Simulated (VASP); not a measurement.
YMg2AuC6N6, 16 atoms in the cell. Symmetry: Fm-3m, No. 225, cubic system. Conventional cell: a = 11.638 Å, b = 11.638 Å, c = 11.638 Å, α = 90.00°, β = 90.00°, γ = 90.00°. Within 3.1 Å of Y (site symmetry m-3m) lie 6 N at 2.37 Å. Mg (site symmetry -43m) has 12 N at 4.15 Å and 12 C at 4.16 Å and 4 Y at 5.04 Å and 4 Au at 5.04 Å within 5.4 Å. C (site symmetry 4mm) has 1 N at 1.17 Å within 1.6 Å. Au (site symmetry m-3m) has 6 C at 2.28 Å within 3.0 Å. Within 1.6 Å of N (site symmetry 4mm) lie 1 C at 1.17 Å. 

* Program: VASP 6.6.1
* Task: single point
* Functional: PBE
* Potentials or basis: VASP PAW PBE potentials, release 64 (Y_sv, Mg, C, Au, N)
* Cutoff: 600 eV
* k mesh: 6 × 6 × 6
* Occupations: gaussian, width 0.1 eV
* Spin: collinear spin
* Starting moments: [0.0, 0.17, 0.17, 0.0, 0.0, 0.0, 0.0, 0.0, 0.0, 0.74, 0.0, 0.0, 0.0, 0.0, 0.0, 0.0] μB
* Dipole correction: no
* Further INCAR settings: ALGO = Normal; EDIFF = 1e-06; NBANDS = 58

Potentials or basis: VASP PAW PBE potentials, release 64 (Y_sv, Mg, C, Au, N).

Run with:

```console
$ cat potpaw_PBE.64/Y_sv/POTCAR potpaw_PBE.64/Mg/POTCAR potpaw_PBE.64/C/POTCAR potpaw_PBE.64/Au/POTCAR potpaw_PBE.64/N/POTCAR > POTCAR
$ mpirun -np 4 vasp_std > vasp.out
```

Hardware: 4 MPI ranks on Intel(R) Xeon(R) Platinum 8259CL CPU @ 2.50GHz (Skylake/Cascade Lake), with other jobs on the host.

Problem. Estimate the wall time of this run.

Solution. Run time: 10 min on 4 MPI ranks on Intel(R) Xeon(R) Platinum 8259CL CPU @ 2.50GHz (Skylake/Cascade Lake), on a shared host, peak memory 1.6 GiB a rank. Counts: scf iterations 19, k points 16.
